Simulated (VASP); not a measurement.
Here is a VASP 6.6.1 calculation.

File INCAR:

```
SYSTEM = PtSO
ALGO = Normal
EDIFF = 1E-7
EDIFFG = -0.005
ENCUT = 600
GGA = PE
IBRION = 2
ISIF = 3
ISMEAR = 0
LASPH = .TRUE.
LCHARG = .FALSE.
LREAL = .FALSE.
LWAVE = .FALSE.
NELM = 100
NSW = 100
PREC = Accurate
SIGMA = 0.02
```

KPOINTS

```
k-points
0
G
  9 9 6
  0 0 0
```

The input POSCAR:

```
PtSO
1.0
    3.3753290807      0.0000000000      0.0000000000
   -1.6876645403      2.9231207301      0.0000000000
    0.0000000000      0.0000000000      4.7969839622
Pt S O
1 1 1
Direct
    0.3333333333      0.6666666667     -0.0142263230
    0.6666666667      0.3333333333      0.2359810192
    0.0000000000      0.0000000000      0.7782453038
```

Potentials or basis: VASP PAW PBE potentials, release 64 (Pt, S, O).

Run with:

```sh
$ cat potpaw_PBE.64/Pt/POTCAR potpaw_PBE.64/S/POTCAR potpaw_PBE.64/O/POTCAR > POTCAR
$ mpirun -np 1 vasp_std > vasp.out
```

Task: Estimate the relaxed volume.

Result: 15.86 Å³/atom.

Task: What does it give for the space group after relaxing (to 0.05 Å)?

Result: P3m1 (No. 156).

Task: Predict the band gap on the k mesh.

Result: 0.91 eV, indirect (least direct gap 1.50 eV).

Task: Estimate the relaxed cell.

Result: a = 3.375 Å, b = 3.375 Å, c = 4.823 Å, α = 90.00°, β = 90.00°, γ = 120.00°.

Final structure:
```yaml
crystal:
  lattice:
    - [3.37540, 0.00000, 0.00000]
    - [-1.68770, 2.92318, 0.00000]
    - [0.00000, 0.00000, 4.82319]
  atoms:
    - { symbol: Pt, position: [0.33333, 0.66667, 0.98602] }
    - { symbol: S, position: [0.66667, 0.33333, 0.23432] }
    - { symbol: O, position: [0.00000, 0.00000, 0.77965] }
```

Caveat: spin-orbit coupling is left out, which moves the levels of the heavy elements. A k mesh can miss the band edges.

The PBE cell relaxation behind this (3 atoms in its input) took 7.5 min (wall time) on one MPI rank of Intel Xeon Platinum 8259CL (Skylake/Cascade Lake). The host was shared with other jobs, which can slow a run.
